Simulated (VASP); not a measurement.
A run of VASP 6.6.1 is set up as follows.

File INCAR:

```
PREC = Accurate
ENCUT = 520
EDIFF = 1E-7
ISMEAR = 0
SIGMA = 0.2
LREAL = False
LASPH = True
NELM = 100
ALGO = Normal
ISIF = 2
LWAVE = False
LCHARG = True
GGA = PS
LELF = True
LVHAR = True
NBANDS = 50
```

KPOINTS

```
Automatic mesh
0
Gamma
  12 12 8
```

The input POSCAR:

```
Ta2N
1.0
    5.2965720514      0.0000000000      0.0000000000
   -2.6482860257      4.5869659495      0.0000000000
    0.0000000000      0.0000000000      4.9391825701
Ta N
6 3
Direct
    0.6663616700      0.6663616700      0.7536182600
    0.0000000000      0.3336383300      0.7536182600
    0.3336383300      0.0000000000      0.7536182600
    0.3336383300      0.3336383300      0.2463817400
    0.0000000000      0.6663616700      0.2463817400
    0.6663616700      0.0000000000      0.2463817400
    0.6666666667      0.3333333333      0.5000000000
    0.3333333333      0.6666666667      0.5000000000
    0.0000000000      0.0000000000      0.0000000000
```

Potentials or basis: VASP PAW PBE potentials, release 64 (Ta_pv, N).

The run is started by

```sh
$ cat potpaw_PBE.64/Ta_pv/POTCAR potpaw_PBE.64/N/POTCAR > POTCAR
$ mpirun -np 1 vasp_std > vasp.out
```

(1) Predict the largest force.

(2) Predict the pressure.

Results:

(1) 0.123 eV/Å.

(2) -4.7 GPa.

Caveat: the cell stands under tension; the PAW data sets were made with another functional, which shifts forces and pressure a little.

Cost: the PBEsol single point behind this (9 atoms in its input) took 5.5 min of wall time on one MPI rank of Intel Xeon 6975P-C (Granite Rapids). The host was shared with other jobs, which can slow a run.
